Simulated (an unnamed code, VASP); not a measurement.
**LiCaF3 in VASP and in the unnamed code**

```
CELL_PARAMETERS angstrom
5.50569 0.00000 0.00000
0.00000 5.50569 0.00000
0.00000 0.00000 3.89311
ATOMIC_POSITIONS crystal
Li 0.50000 0.50000 0.00000
Li 0.00000 0.00000 0.00000
Ca 0.00000 0.50000 0.50000
Ca 0.50000 0.00000 0.50000
F 0.77523 0.27523 0.00000
F 0.72477 0.77523 0.00000
F 0.50000 0.50000 0.50000
F 0.22477 0.72477 0.00000
F 0.27523 0.22477 0.00000
F 0.00000 0.00000 0.50000
```

Alike in both runs: task single point; functional PBE; k mesh 4 × 4 × 4; occupations gaussian, width 0.1 eV; no spin polarisation.

|  | VASP | unnamed code |
| --- | --- | --- |
| version | VASP 6.6.1 | unnamed code |
| potentials or method | VASP PAW PBE potentials, release 64 (Li_sv, Ca_sv, F) | scalar-relativistic, plane waves, PAW |
| plane-wave cutoff (eV) | 520 | 420 |
| valence electrons in the cell | 68 | 68 |

The unnamed code gave:

* gap on the k mesh at the Fermi level (eV): 6.19
* least direct gap on the mesh (eV): 6.28
* rms of the force components (eV/Å): 0.156

Question: Estimate VASP's values.

Answer: gap on the k mesh at the Fermi level (eV): 6.18; least direct gap on the mesh (eV): 6.27; rms of the force components (eV/Å): 0.153.

Atom by atom the forces differ by 0.003 eV/Å (rms over components). The functional is the same, so the differences come from potentials, cutoffs and numerics.

Noted on VASP's run: the cutoff is under 1.25 times that of the potentials, so the pressure is a little rough.

Time and hardware:

- unnamed code: 7.9 s of wall time on 1 thread of an Intel Xeon at 2.5 GHz (Skylake/Cascade Lake), started by `dft run input.yaml --threads 1 --pin off --max-ram 2560MiB --backend cpu --events-out ev --progress --plain --runs-dir out`.

Each time is that of a single run on a host shared with other jobs, which can slow it. A run may also have computed things that aren't shown. The unnamed code was a development build. These times show the scale of the cost.
